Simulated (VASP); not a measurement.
# Ca7F16 (a cell with a defect) in VASP: single point with PBEsol

Aim: the single point of Ca7F16 (a cell with a defect) with PBEsol.

Everything below comes from runs of VASP 6.6.1. Logs are shortened: lines on timing, memory, paths and dates and some standing lists are left out, and cuts for length are marked.

### 1 The cell of the first run

The cell holds a defect, 23 atoms: a = 7.445 Å, b = 7.445 Å, c = 7.445 Å, α = 60.00°, β = 60.00°, γ = 60.00°.

### 2 Single point, PBEsol

The input, INCAR:

```
SYSTEM = Ca7F16
ALGO = Normal ; EDIFF = 1E-6
ENCUT = 520 ; GGA = PS
GGA_COMPAT = .FALSE. ; ISIF = 2
ISMEAR = 0 ; LASPH = .TRUE.
LCHARG = .FALSE. ; LREAL = .FALSE.
LWAVE = .FALSE. ; NBANDS = 108
NELM = 120 ; PREC = Accurate
SIGMA = 0.05
```

The input, KPOINTS:

```
k-points
0
G
  2 2 2
  0 0 0
```

The input, POSCAR:

```
Ca7F16
1.0
    0.0000000000      5.2645000000      5.2645000000
    5.2645000000      0.0000000000      5.2645000000
    5.2645000000      5.2645000000      0.0000000000
Ca F
7 16
Direct
    0.0001744705     -0.0005095451      0.0208239149
    0.0002112261     -0.0005191376      0.4793782885
    0.0462060025      0.5102407636     -0.0282745750
   -0.0457496438      0.4888148922      0.5284266312
    0.5108783360      0.0454022224     -0.0282290816
    0.4894242568     -0.0465085003      0.5284691804
    0.5006498243      0.4990194700      0.2500676228
    0.1399254440      0.1392642226      0.1103458068
    0.3043411530      0.3036776522      0.4457302688
    0.1008884035      0.1002858771      0.6493708804
    0.4004692753      0.3996517238      0.8500515718
    0.1336731883      0.6211863425      0.1487959920
    0.3785787824      0.8658959065      0.3514005129
    0.1338358819      0.6210418843      0.5962059075
    0.3785600722      0.8659467186      0.9039636243
    0.6218080539      0.1330588850      0.1488482287
    0.8665674803      0.3779056890      0.3513584386
    0.6217090892      0.1332315510      0.5960690474
    0.8665344287      0.3779149967      0.9040988698
    0.6960123469      0.6953068667      0.0542729604
    0.8604026973      0.8597646500      0.3899008453
    0.5999983854      0.5992307911      0.6503562542
    0.8993946244      0.8987770918      0.8508213506
```

Potentials or basis: VASP PAW PBE potentials, release 64 (Ca_sv, F).

The run is started by

```
cat potpaw_PBE.64/Ca_sv/POTCAR potpaw_PBE.64/F/POTCAR > POTCAR
mpirun -np 1 vasp_std > vasp.out
```

OUTCAR:

```text
SYSTEM = Ca7F16
   EDIFF = 1E-6
   ENCUT = 520
   GGA = PS
   ISIF = 2
   ISMEAR = 0
   LASPH = .TRUE.
   LREAL = .FALSE.
   NELM = 120
   PREC = Accurate

 ion  position               nearest neighbor table
   1  0.000  0.999  0.021-   8 2.25  21 2.25  10 2.28  23 2.28  12 2.30  16 2.30  15 2.30  19 2.30

   2  0.000  0.999  0.479-  21 2.25   8 2.25  23 2.28  10 2.28  13 2.30  17 2.30  14 2.30  18 2.30

   3  0.046  0.510  0.972-  11 2.15  20 2.17   8 2.26  12 2.31  14 2.31  19 2.35  17 2.35  23 2.36

   4  0.954  0.489  0.528-  22 2.15   9 2.17  21 2.26  17 2.31  19 2.31  14 2.35  12 2.35  10 2.36

   5  0.511  0.045  0.972-  11 2.15  20 2.17   8 2.26  16 2.31  18 2.31  15 2.34  13 2.35  23 2.36

   6  0.489  0.953  0.528-  22 2.15   9 2.17  21 2.26  15 2.31  13 2.31  16 2.35  18 2.35  10 2.36

   7  0.501  0.499  0.250-  20 2.06   9 2.06
   8  0.140  0.139  0.110-   2 2.25   1 2.25   5 2.26   3 2.26
   9  0.304  0.304  0.446-   7 2.06   4 2.17   6 2.17
  10  0.101  0.100  0.649-   1 2.28   2 2.28   4 2.36   6 2.36
  11  0.400  0.400  0.850-   5 2.15   3 2.15
  12  0.134  0.621  0.149-   1 2.30   3 2.31   4 2.35
  13  0.379  0.866  0.351-   2 2.30   6 2.31   5 2.35
  14  0.134  0.621  0.596-   2 2.30   3 2.31   4 2.35
  15  0.379  0.866  0.904-   1 2.30   6 2.31   5 2.34
  16  0.622  0.133  0.149-   1 2.30   5 2.31   6 2.35
  17  0.867  0.378  0.351-   2 2.30   4 2.31   3 2.35
  18  0.622  0.133  0.596-   2 2.30   5 2.31   6 2.35
  19  0.867  0.378  0.904-   1 2.30   4 2.31   3 2.35
  20  0.696  0.695  0.054-   7 2.06   5 2.17   3 2.17
  21  0.860  0.860  0.390-   2 2.25   1 2.25   4 2.26   6 2.26
  22  0.600  0.599  0.650-   4 2.15   6 2.15
  23  0.899  0.899  0.851-   2 2.28   1 2.28   5 2.36   3 2.36

  LATTYP: Found a face centered cubic cell.
 ALAT       =    10.5290000000

  Lattice vectors:

 A1 = (   0.0000000000,   5.2645000000,   5.2645000000)
 A2 = (   5.2645000000,   0.0000000000,   5.2645000000)
 A3 = (   5.2645000000,   5.2645000000,   0.0000000000)

Analysis of symmetry for initial positions (statically):
=====================================================================
 Subroutine PRICEL returns:
 Original cell was already a primitive cell.

 Routine SETGRP: Setting up the symmetry group for a
 face centered cubic supercell.

 Subroutine GETGRP returns: Found  1 space group operations
 (whereof  1 operations were pure point group operations)
 out of a pool of 48 trial point group operations.

The static configuration has the point symmetry C_1 .

Analysis of symmetry for dynamics (positions and initial velocities):
=====================================================================
 Subroutine PRICEL returns:
 Original cell was already a primitive cell.

 Routine SETGRP: Setting up the symmetry group for a
 face centered cubic supercell.

 Subroutine GETGRP returns: Found  1 space group operations
 (whereof  1 operations were pure point group operations)
 out of a pool of 48 trial point group operations.

The dynamic configuration has the point symmetry C_1 .

 Subroutine INISYM returns: Found  1 space group operations
 (whereof  1 operations are pure point group operations),
 and found     1 'primitive' translations

----------------------------------------------------------------------------------------

                                     Primitive cell

  volume of cell :     291.8108

  direct lattice vectors                    reciprocal lattice vectors
     0.000000000  5.264500000  5.264500000    -0.094975781  0.094975781  0.094975781
     5.264500000  0.000000000  5.264500000     0.094975781 -0.094975781  0.094975781
     5.264500000  5.264500000  0.000000000     0.094975781  0.094975781 -0.094975781

  length of vectors
     7.445127299  7.445127299  7.445127299     0.164502878  0.164502878  0.164502878

  position of ions in fractional coordinates (direct lattice)
     0.000174470  0.999490455  0.020823915
     0.000211226  0.999480862  0.479378289
     0.046206002  0.510240764  0.971725425
     0.954250356  0.488814892  0.528426631
     0.510878336  0.045402222  0.971770918
     0.489424257  0.953491500  0.528469180
[... 15 lines left out ...]
     0.599998385  0.599230791  0.650356254
     0.899394624  0.898777092  0.850821351

  ion indices of the primitive-cell ions
   primitive index   ion index
                 1           1
                 2           2
                 3           3
                 4           4
                 5           5
                 6           6
[... 15 lines left out ...]
                22          22
                23          23

----------------------------------------------------------------------------------------

 KPOINTS: k-points

Automatic generation of k-mesh.
 Grid dimensions read from file:
 generate k-points for:    2    2    2

 Generating k-lattice:

  Cartesian coordinates                     Fractional coordinates (reciprocal lattice)
    -0.047487891  0.047487891  0.047487891     0.500000000  0.000000000  0.000000000
     0.047487891 -0.047487891  0.047487891     0.000000000  0.500000000  0.000000000
     0.047487891  0.047487891 -0.047487891     0.000000000  0.000000000  0.500000000

  Length of vectors
     0.082251439  0.082251439  0.082251439

  Shift w.r.t. Gamma in fractional coordinates (k-lattice)
     0.000000000  0.000000000  0.000000000

 Subroutine IBZKPT returns following result:
 ===========================================

 Found      8 irreducible k-points:

 Following reciprocal coordinates:
            Coordinates               Weight
  0.000000  0.000000  0.000000      1.000000
  0.500000  0.000000  0.000000      1.000000
  0.000000  0.500000  0.000000      1.000000
  0.000000  0.000000  0.500000      1.000000
  0.500000  0.500000  0.500000      1.000000
  0.500000  0.500000  0.000000      1.000000
  0.000000  0.500000  0.500000      1.000000
  0.500000  0.000000  0.500000      1.000000
   k-points           NKPTS =      8   k-points in BZ     NKDIM =      8   number of bands    NBANDS=    108
   number of dos      NEDOS =    301   number of ions     NIONS =     23
   total plane-waves  NPLWV = 175616
   dimension x,y,z NGX =    56 NGY =   56 NGZ =   56
   dimension x,y,z NGXF=   112 NGYF=  112 NGZF=  112
   ions per type =               7  16
   NGX,Y,Z   is equivalent  to a cutoff of  12.50, 12.50, 12.50 a.u.
   NGXF,Y,Z  is equivalent  to a cutoff of  25.01, 25.01, 25.01 a.u.
 SYSTEM =  Ca7F16
   PREC   = accura    normal or accurate (medium, high low for compatibility)
   ISTART =      0    job   : 0-new  1-cont  2-samecut
   ICHARG =      2    charge: 1-file 2-atom 10-const
   ISPIN  =      1    spin polarized calculation?
   LNONCOLLINEAR =      F non collinear calculations
   LSORBIT =      F    spin-orbit coupling
   LASPH  =      T    aspherical Exc in radial PAW
   ENCUT  =  520.0 eV  38.22 Ry    6.18 a.u.  13.84 13.84 13.84*2*pi/ulx,y,z
   NELM   =    120;   NELMIN=  2; NELMDL= -5     # of ELM steps
   EDIFF  = 0.1E-05   stopping-criterion for ELM
   LREAL  =      F    real-space projection
   EDIFFG = 0.1E-04   stopping-criterion for IOM
   NSW    =      0    number of steps for IOM
   IBRION =     -1    ionic relax: 0-MD 1-quasi-New 2-CG
   NFREE  =      0    steps in history (QN), initial steepest desc. (CG)
   ISIF   =      2    stress and relaxation
   ISYM   =      2    0-nonsym 1-usesym 2-fastsym
   POTIM  = 0.5000    time-step for ionic-motion
   TEBEG  =    0.0;   TEEND  =   0.0 temperature during run
   PSTRESS=    0.0 pullay stress
   NELECT =     182.0000    total number of electrons
   NUPDOWN=      -1.0000    fix difference up-down
   EMIN   =  10.00;   EMAX   =-10.00  energy-range for DOS
   EFERMI =   0.00;   METHOD = LEGACY
   ISMEAR =     0;   SIGMA  =   0.05  broadening in eV -4-tet -1-fermi 0-gaus
   EFERMI_NEDOS =   21; number of points for ismear=-14 and -15
   IALGO  =     38    algorithm
   IMIX   =      4    mixing-type and parameters
     AMIX     =   0.40;   BMIX     =  1.00
     AMIX_MAG =   1.60;   BMIX_MAG =  1.00
  volume/ion in A,a.u.               =      12.69        85.62
  Fermi-wavevector in a.u.,A,eV,Ry     =   1.398722  2.643202 26.618765  1.956424
  Thomas-Fermi vector in A             =   2.521852
   LORBIT       =      0    0 simple, 1 ext, 2 COOP (PROOUT), +10 PAW based schemes
   GGA     = PS    functional components
   LHFCALC =     F    Hartree Fock is set to
   AEXX    =    0.0000 exact exchange contribution
   IVDW    =     0    specifies the selected vdW correction
   LEPSILON=     F    determine dielectric tensor
   LRPA    =     F    only Hartree local field effects (RPA)
 non-spin polarized calculation
 Gauss-broadening in eV      SIGMA  =   0.05
  energy-cutoff  :      520.00
  volume of cell :      291.81
 maximum number of plane-waves:      7880
 NGX is ok and might be reduce to    56

 number of electron     182.0000005 magnetization

 Free energy of the ion-electron system (eV)
  ---------------------------------------------------
  ext. energy  EPLUGINS =         0.00000000
  ---------------------------------------------------
  free energy    TOTEN  =      -124.01204120 eV

  energy without entropy =     -123.97666248  energy(sigma->0) =     -123.99435184

 E-fermi :  -0.7286     XC(G=0): -10.1324

 val. band max:       -0.7449734768   @ k =   0.5000   0.5000   0.0000
 cond. band min:      -0.7248691704   @ k =   0.0000   0.0000   0.0000
 fundamental gap:      0.0201043063
 Fermi energy:        -0.7286474717

 k-point     1 :       0.0000    0.0000    0.0000
  band No.  band energies     occupation
      1     -37.7407      2.00000
      2     -36.5502      2.00000
      3     -36.5164      2.00000
      4     -36.3357      2.00000
      5     -36.3231      2.00000
      6     -36.3071      2.00000
[... 95 lines left out ...]
    102       8.3907      0.00000
    103       8.5978      0.00000

 k-point     2 :       0.5000    0.0000    0.0000
  band No.  band energies     occupation
      1     -37.7407      2.00000
      2     -36.5483      2.00000
      3     -36.5165      2.00000
      4     -36.3262      2.00000
      5     -36.3245      2.00000
      6     -36.3045      2.00000
[... 731 lines left out ...]
    102       8.2962      0.00000
    103       8.3933      0.00000
 [bands above 103 left out]

------------------------ aborting loop because EDIFF is reached ----------------------------------------

  FORCE on cell =-STRESS in cart. coord.  units (eV):
  Direction    XX          YY          ZZ          XY          YZ          ZX
  --------------------------------------------------------------------------------------
  -------------------------------------------------------------------------------------
  Total       12.1570698     12.1565904     19.4748465     -6.3281326      0.0000689      0.0012534
  in kB       66.7479768     66.7453449    106.9259800    -34.7443959      0.0003782      0.0068815
  external PRESSURE =      80.1397672 kB  Pullay stress =       0.0000000 kB

 VOLUME and BASIS-vectors are now :
 -----------------------------------------------------------------------------
  energy-cutoff  :      520.00
  volume of cell :      291.81
      direct lattice vectors                 reciprocal lattice vectors
     0.000000000  5.264500000  5.264500000    -0.094975781  0.094975781  0.094975781
     5.264500000  0.000000000  5.264500000     0.094975781 -0.094975781  0.094975781
     5.264500000  5.264500000  0.000000000     0.094975781  0.094975781 -0.094975781

 POSITION                                       TOTAL-FORCE (eV/Angst)
 -----------------------------------------------------------------------------------
      5.37144      0.11055      5.26274         0.004471      0.005571      0.000023
      7.78545      2.52480      5.26288        -0.005201     -0.004512     -0.000074
      7.80181      5.35890      2.92941         0.001556     -0.001890      0.030221
      5.35527      7.80555      7.59702        -0.001538      0.001452     -0.030578
      5.35491      7.80541      2.92854        -0.001346      0.001367      0.030671
      7.80178      5.35870      7.59623         0.001620     -0.001633     -0.030199
[... 15 lines left out ...]
      6.57845      6.58249      6.31334        -0.000128     -0.000520     -0.114525
      9.21076      9.21401      9.46647         0.000349     -0.000216      0.034853
 -----------------------------------------------------------------------------------
    total drift:                                0.000551     -0.000367     -0.000211

  FREE ENERGIE OF THE ION-ELECTRON SYSTEM (eV)
  ---------------------------------------------------
  free  energy   TOTEN  =      -124.0120412039 eV

  energy  without entropy=     -123.9766624775  energy(sigma->0) =     -123.99435184
```

It took 24 min on 1 thread of AMD EPYC 9755, shared host; peak memory 0.47 GiB.

What came out:

```
Free energy            : -124.0120 eV
Pressure               : 8.0 GPa
Largest force          : 0.115 eV/Å
Band gap on the k mesh : zero (bands 91 and 92 overlap by 0.08 eV)
```

Forces in eV/Å, atoms in the order of the input:
```
Ca   0.004  0.006  0.000
Ca  -0.005 -0.005  0.000
Ca   0.002 -0.002  0.030
Ca  -0.002  0.001 -0.031
Ca  -0.001  0.001  0.031
Ca   0.002 -0.002 -0.030
Ca  -0.003  0.004  0.000
F    0.000  0.000  0.045
F    0.000 -0.001 -0.021
F    0.000  0.000 -0.035
F    0.000  0.000  0.114
F    0.001  0.028  0.008
F   -0.027 -0.001 -0.008
F   -0.028 -0.001  0.008
F    0.001  0.028 -0.008
F    0.029  0.001  0.010
F   -0.001 -0.029 -0.010
F   -0.001 -0.029  0.010
F    0.029  0.001 -0.010
F    0.001  0.000  0.021
F    0.000  0.000 -0.045
F    0.000 -0.001 -0.115
F    0.000  0.000  0.035
```

Caveat: the k points lie up to 0.52 Å⁻¹ apart; the PAW data sets were made with another functional, which shifts forces and pressure a little.

The gap in the log of VASP goes by the Fermi energy; the results here count the filled bands.